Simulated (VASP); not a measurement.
Here is a VASP 6.6.1 calculation.

Contents of INCAR:

```
ALGO = Normal ; EDIFF = 1E-7
ENCUT = 520 ; GGA = PE
ISIF = 2 ; ISMEAR = -1
LASPH = T ; LCHARG = T
LELF = T ; LREAL = F
LVHAR = T ; LWAVE = F
NBANDS = 24 ; NELM = 80
PREC = Accurate ; SIGMA = 0.02
```

The input KPOINTS:

```
k-points
0
Gamma
  4 4 4
```

POSCAR

```
NaTlTe2
1.0
    4.7027225014      0.0000000000      0.0000000000
    0.0000000000      4.7027225014      0.0000000000
    0.0000000000      0.0000000000      7.4681688310
Na Te Tl
1 2 1
Direct
    0.0000000000      0.0000000000      0.0000000000
    0.0000000000      0.5000000000      0.2678112329
    0.5000000000      0.0000000000      0.7321887671
    0.5000000000      0.5000000000      0.5000000000
```

Potentials or basis: VASP PAW PBE potentials, release 64 (Na_pv, Te, Tl_d).

The run is started by

```bash
$ cat potpaw_PBE.64/Na_pv/POTCAR potpaw_PBE.64/Te/POTCAR potpaw_PBE.64/Tl_d/POTCAR > POTCAR
$ mpirun -np 1 vasp_std > vasp.out
```

Task: Predict the band gap on the k mesh.

Result: 0.01 eV.

Task: Estimate the pressure.

Result: 0.1 GPa.

Task: What does it give for the largest force?

Result: 0.004 eV/Å.

Stress tensor (GPa, compression positive):
```
0.13 0.00 0.00
0.00 0.13 0.00
0.00 0.00 0.00
```

Caveat: the smearing spreads over this small gap; spin-orbit coupling is left out, which moves the levels of the heavy elements. A k mesh can miss the band edges.

The PBE single point behind this (4 atoms in its input) needed 1.8 min on one MPI rank of virtual AMD Turin. The host was shared with other jobs, which can slow a run.
